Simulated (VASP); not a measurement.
# KBr (Pmma) in VASP: further runs

Runs on KBr. Level: LDA. Tasks: single point.

Program: VASP 6.6.1. These are calculated values, not measurements. Logs are shortened: lines on timing, memory, paths and dates and some standing lists are left out, and cuts for length are marked.

## 1. The cell of the first run

It takes space group Pmma (No. 51, orthorhombic). The conventional cell has a = 7.532 Å, b = 3.766 Å, c = 3.766 Å, α = 90.00°, β = 90.00°, γ = 90.00°. Within 4.0 Å of K (site symmetry 2/m) lie 8 Br at 3.03 to 3.53 Å and 6 K at 3.77 Å. Br (site symmetry mm2) has 8 K at 3.03 to 3.53 Å and 6 Br at 3.77 to 3.87 Å within 4.0 Å.

## 2. Single point, LDA (atoms displaced along a vibrational mode, the cell strained)

Input file INCAR:

```
ALGO = Normal
EDIFF = 1E-6
ENCUT = 520
GGA = CA
ISIF = 2
ISMEAR = 0
LASPH = True
LCHARG = False
LREAL = False
LWAVE = False
NBANDS = 24
NELM = 60
PREC = Accurate
SIGMA = 0.05
```

Input file KPOINTS:

```
k-points
0
Gamma
  6 6 4
```

Input file POSCAR:

```
KBr
1.0
    3.7660509792      0.0000000000      0.0000000000
    0.0000000000      3.7660509792      0.0000000000
    0.0000000000      0.0000000000      7.5321019583
K Br
2 2
Direct
    0.0000000000      0.0000000000      0.0000000000
    0.0000000000      0.0000000000      0.5000000000
    0.3836557226      0.5000000000      0.2500000000
    0.6163442774      0.5000000000      0.7500000000
```

Potentials or basis: VASP PAW LDA potentials, release 64 (K_sv, Br).

Run with:

```bash
cat potpaw_LDA.64/K_sv/POTCAR potpaw_LDA.64/Br/POTCAR > POTCAR
mpirun -np 1 vasp_std > vasp.out
```

OUTCAR:

```text
EDIFF = 1E-6
   ENCUT = 520
   GGA = CA
   ISIF = 2
   ISMEAR = 0
   LASPH = True
   LREAL = False
   NELM = 60
   PREC = Accurate

 ion  position               nearest neighbor table
   1  0.000  0.000  0.000-   3 3.03   4 3.03   3 3.03   4 3.03   2 3.77   2 3.77
   2  0.000  0.000  0.500-   3 3.03   4 3.03   3 3.03   4 3.03   1 3.77   1 3.77
   3  0.384  0.500  0.250-   1 3.03   2 3.03   1 3.03   2 3.03
   4  0.616  0.500  0.750-   1 3.03   2 3.03   1 3.03   2 3.03

  LATTYP: Found a simple tetragonal cell.
 ALAT       =     3.7660509792
 C/A-ratio  =     2.0000000000

  Lattice vectors:

 A1 = (   3.7660509792,   0.0000000000,   0.0000000000)
 A2 = (   0.0000000000,   3.7660509792,   0.0000000000)
 A3 = (   0.0000000000,   0.0000000000,   7.5321019583)

Analysis of symmetry for initial positions (statically):
=====================================================================
 Subroutine PRICEL returns:
 Original cell was already a primitive cell.

 Routine SETGRP: Setting up the symmetry group for a
 simple tetragonal supercell.

 Subroutine GETGRP returns: Found  8 space group operations
 (whereof  4 operations were pure point group operations)
 out of a pool of 16 trial point group operations.

The static configuration has the point symmetry C_2h.
 The point group associated with its full space group is D_2h.

Analysis of symmetry for dynamics (positions and initial velocities):
=====================================================================
 Subroutine PRICEL returns:
 Original cell was already a primitive cell.

 Routine SETGRP: Setting up the symmetry group for a
 simple tetragonal supercell.

 Subroutine GETGRP returns: Found  8 space group operations
 (whereof  4 operations were pure point group operations)
 out of a pool of 16 trial point group operations.

The dynamic configuration has the point symmetry C_2h.
 The point group associated with its full space group is D_2h.

 Subroutine INISYM returns: Found  8 space group operations
 (whereof  4 operations are pure point group operations),
 and found     1 'primitive' translations

----------------------------------------------------------------------------------------

                                     Primitive cell

  volume of cell :     106.8289

  direct lattice vectors                    reciprocal lattice vectors
     3.766050979  0.000000000  0.000000000     0.265530128  0.000000000  0.000000000
     0.000000000  3.766050979  0.000000000     0.000000000  0.265530128  0.000000000
     0.000000000  0.000000000  7.532101958     0.000000000  0.000000000  0.132765064

  length of vectors
     3.766050979  3.766050979  7.532101958     0.265530128  0.265530128  0.132765064

  position of ions in fractional coordinates (direct lattice)
     0.000000000  0.000000000  0.000000000
     0.000000000  0.000000000  0.500000000
     0.383655723  0.500000000  0.250000000
     0.616344277  0.500000000  0.750000000

  ion indices of the primitive-cell ions
   primitive index   ion index
                 1           1
                 2           2
                 3           3
                 4           4

----------------------------------------------------------------------------------------

 KPOINTS: k-points

Automatic generation of k-mesh.
 Grid dimensions read from file:
 generate k-points for:    6    6    4

 Generating k-lattice:

  Cartesian coordinates                     Fractional coordinates (reciprocal lattice)
     0.044255021  0.000000000  0.000000000     0.166666667  0.000000000  0.000000000
     0.000000000  0.044255021  0.000000000     0.000000000  0.166666667  0.000000000
     0.000000000  0.000000000  0.033191266     0.000000000  0.000000000  0.250000000

  Length of vectors
     0.044255021  0.044255021  0.033191266

  Shift w.r.t. Gamma in fractional coordinates (k-lattice)
     0.000000000  0.000000000  0.000000000

 Subroutine IBZKPT returns following result:
 ===========================================

 Found     48 irreducible k-points:

 Following reciprocal coordinates:
            Coordinates               Weight
  0.000000  0.000000  0.000000      1.000000
  0.166667  0.000000  0.000000      2.000000
  0.000000  0.166667  0.000000      2.000000
  0.333333  0.000000  0.000000      2.000000
  0.000000  0.333333  0.000000      2.000000
  0.500000  0.000000  0.000000      1.000000
[... 16 lines left out ...]
  0.000000  0.500000  0.250000      2.000000
  0.166667  0.166667  0.250000      8.000000
 [... further k-points ...]
   k-points           NKPTS =     48   k-points in BZ     NKDIM =     48   number of bands    NBANDS=     24
   number of dos      NEDOS =    301   number of ions     NIONS =      4
   total plane-waves  NPLWV =  43904
   dimension x,y,z NGX =    28 NGY =   28 NGZ =   56
   dimension x,y,z NGXF=    56 NGYF=   56 NGZF=  112
   ions per type =               2   2
   NGX,Y,Z   is equivalent  to a cutoff of  12.36, 12.36, 12.36 a.u.
   NGXF,Y,Z  is equivalent  to a cutoff of  24.72, 24.72, 24.72 a.u.
 SYSTEM =  unknown system
   PREC   = accura    normal or accurate (medium, high low for compatibility)
   ISTART =      0    job   : 0-new  1-cont  2-samecut
   ICHARG =      2    charge: 1-file 2-atom 10-const
   ISPIN  =      1    spin polarized calculation?
   LNONCOLLINEAR =      F non collinear calculations
   LSORBIT =      F    spin-orbit coupling
   LASPH  =      T    aspherical Exc in radial PAW
   ENCUT  =  520.0 eV  38.22 Ry    6.18 a.u.   7.00  7.00 14.00*2*pi/ulx,y,z
   NELM   =     60;   NELMIN=  2; NELMDL= -5     # of ELM steps
   EDIFF  = 0.1E-05   stopping-criterion for ELM
   LREAL  =      F    real-space projection
   EDIFFG = 0.1E-04   stopping-criterion for IOM
   NSW    =      0    number of steps for IOM
   IBRION =     -1    ionic relax: 0-MD 1-quasi-New 2-CG
   NFREE  =      0    steps in history (QN), initial steepest desc. (CG)
   ISIF   =      2    stress and relaxation
   ISYM   =      2    0-nonsym 1-usesym 2-fastsym
   POTIM  = 0.5000    time-step for ionic-motion
   TEBEG  =    0.0;   TEEND  =   0.0 temperature during run
   PSTRESS=    0.0 pullay stress
   NELECT =      32.0000    total number of electrons
   NUPDOWN=      -1.0000    fix difference up-down
   EMIN   =  10.00;   EMAX   =-10.00  energy-range for DOS
   EFERMI =   0.00;   METHOD = LEGACY
   ISMEAR =     0;   SIGMA  =   0.05  broadening in eV -4-tet -1-fermi 0-gaus
   EFERMI_NEDOS =   21; number of points for ismear=-14 and -15
   IALGO  =     38    algorithm
   IMIX   =      4    mixing-type and parameters
     AMIX     =   0.40;   BMIX     =  1.00
     AMIX_MAG =   1.60;   BMIX_MAG =  1.00
  volume/ion in A,a.u.               =      26.71       180.23
  Fermi-wavevector in a.u.,A,eV,Ry     =   1.095373  2.069955 16.324837  1.199842
  Thomas-Fermi vector in A             =   2.231695
   LORBIT       =      0    0 simple, 1 ext, 2 COOP (PROOUT), +10 PAW based schemes
   GGA     = CA    functional components
   LHFCALC =     F    Hartree Fock is set to
   AEXX    =    0.0000 exact exchange contribution
   IVDW    =     0    specifies the selected vdW correction
   LEPSILON=     F    determine dielectric tensor
   LRPA    =     F    only Hartree local field effects (RPA)
 non-spin polarized calculation
 Gauss-broadening in eV      SIGMA  =   0.05
  energy-cutoff  :      520.00
  volume of cell :      106.83
 maximum number of plane-waves:      2924
   NGX = 15   NGY = 15   NGZ = 29

 number of electron      32.0000004 magnetization

 Free energy of the ion-electron system (eV)
  ---------------------------------------------------
  ext. energy  EPLUGINS =         0.00000000
  ---------------------------------------------------
  free energy    TOTEN  =       -13.25488135 eV

  energy without entropy =      -13.25488135  energy(sigma->0) =      -13.25488135

 E-fermi :   0.5815     XC(G=0):  -9.1996

 val. band max:        0.2754126185   @ k =   0.0000   0.5000   0.2500
 cond. band min:       4.4966225165   @ k =   0.0000   0.0000   0.0000
 fundamental gap:      4.2212098980
 Fermi energy:         0.5815132123

 k-point     1 :       0.0000    0.0000    0.0000
  band No.  band energies     occupation
      1     -27.7010      2.00000
      2     -27.6698      2.00000
      3     -13.3870      2.00000
      4     -13.0393      2.00000
      5     -11.3821      2.00000
      6     -11.3658      2.00000
[... 16 lines left out ...]
     23       8.9617      0.00000
     24       9.8462      0.00000

 k-point     2 :       0.1667    0.0000    0.0000
  band No.  band energies     occupation
      1     -27.6938      2.00000
      2     -27.6633      2.00000
      3     -13.3439      2.00000
      4     -13.0023      2.00000
      5     -11.4145      2.00000
      6     -11.4104      2.00000
[... 16 lines left out ...]
     23       9.4024      0.00000
     24       9.4061      0.00000

 k-point     3 :       0.0000    0.1667    0.0000
  band No.  band energies     occupation
      1     -27.6933      2.00000
      2     -27.6631      2.00000
      3     -13.2562      2.00000
      4     -13.1143      2.00000
      5     -11.3975      2.00000
      6     -11.3777      2.00000
[... 16 lines left out ...]
     23       9.3396      0.00000
     24       9.6768      0.00000

 k-point     4 :       0.3333    0.0000    0.0000
  band No.  band energies     occupation
      1     -27.6794      2.00000
      2     -27.6504      2.00000
      3     -13.3283      2.00000
      4     -12.8194      2.00000
      5     -11.5863      2.00000
      6     -11.5398      2.00000
[... 16 lines left out ...]
     23       8.6246      0.00000
     24       8.9200      0.00000

 k-point     5 :       0.0000    0.3333    0.0000
  band No.  band energies     occupation
      1     -27.6777      2.00000
      2     -27.6495      2.00000
      3     -13.2592      2.00000
      4     -12.9212      2.00000
      5     -11.5902      2.00000
      6     -11.4617      2.00000
[... 451 lines left out ...]
 k-point    22 :       0.5000    0.0000    0.2500
  band No.  band energies     occupation
      1     -27.6680      2.00000
      2     -27.6480      2.00000
      3     -13.2718      2.00000
      4     -12.8083      2.00000
      5     -11.6272      2.00000
      6     -11.5649      2.00000
[... 16 lines left out ...]
     23       8.4636      0.00000
     24       9.5411      0.00000

 k-point    23 :       0.0000    0.5000    0.2500
  band No.  band energies     occupation
      1     -27.6659      2.00000
      2     -27.6467      2.00000
      3     -13.2601      2.00000
      4     -12.8133      2.00000
      5     -11.6356      2.00000
      6     -11.5336      2.00000
[... 16 lines left out ...]
     23       9.5027      0.00000
     24       9.7768      0.00000

 k-point    24 :       0.1667    0.1667    0.2500
  band No.  band energies     occupation
      1     -27.6819      2.00000
      2     -27.6610      2.00000
      3     -13.1986      2.00000
      4     -13.0576      2.00000
      5     -11.4589      2.00000
      6     -11.4265      2.00000
[... 16 lines left out ...]
     23       9.0659      0.00000
     24       9.2669      0.00000

 [... further k-points ...]
[... 5 lines left out ...]
  --------------------------------------------------------------------------------------
  -------------------------------------------------------------------------------------
  Total        1.7196600      2.7529749      2.3462550      0.0000000      0.0000000     -0.0000000
  in kB       25.7907862     41.2880388     35.1882132      0.0000000      0.0000000     -0.0000000
  external PRESSURE =      34.0890127 kB  Pullay stress =       0.0000000 kB

 VOLUME and BASIS-vectors are now :
 -----------------------------------------------------------------------------
  energy-cutoff  :      520.00
  volume of cell :      106.83
      direct lattice vectors                 reciprocal lattice vectors
     3.766050979  0.000000000  0.000000000     0.265530128  0.000000000  0.000000000
     0.000000000  3.766050979  0.000000000     0.000000000  0.265530128  0.000000000
     0.000000000  0.000000000  7.532101958     0.000000000  0.000000000  0.132765064

 POSITION                                       TOTAL-FORCE (eV/Angst)
 -----------------------------------------------------------------------------------
      0.00000      0.00000      0.00000         0.000000      0.000000     -0.000000
      0.00000      0.00000      3.76605         0.000000      0.000000     -0.000000
      1.44487      1.88303      1.88303         0.637403      0.000000     -0.000000
      2.32118      1.88303      5.64908        -0.637403     -0.000000      0.000000
 -----------------------------------------------------------------------------------
    total drift:                                0.000000      0.000000      0.000000

  FREE ENERGIE OF THE ION-ELECTRON SYSTEM (eV)
  ---------------------------------------------------
  free  energy   TOTEN  =       -13.2548813474 eV

  energy  without entropy=      -13.2548813474  energy(sigma->0) =      -13.25488135
```

Wall time 2.8 min (1 thread of Intel Xeon 8259CL, shared host); peak memory 0.21 GiB.

What came out:

| Property | Result |
| --- | --- |
| Free energy | -13.2549 eV |
| Pressure | 3.4 GPa |
| Largest force | 0.637 eV/Å |
| Band gap on the k mesh | 4.22 eV (least direct gap 4.43 eV) |

Forces on the atoms (eV/Å):
```
K    0.000  0.000  0.000
K    0.000  0.000  0.000
Br   0.637  0.000  0.000
Br  -0.637  0.000  0.000
```

Stress tensor (GPa, compression positive):
```
2.58 0.00 0.00
0.00 4.13 0.00
0.00 0.00 3.52
```

Caveat: the cell differs from its parent crystal (atoms displaced along a vibrational mode, the cell strained); the cell stands under pressure. A k mesh can miss the band edges.

(Continued in part 2 of 2.)
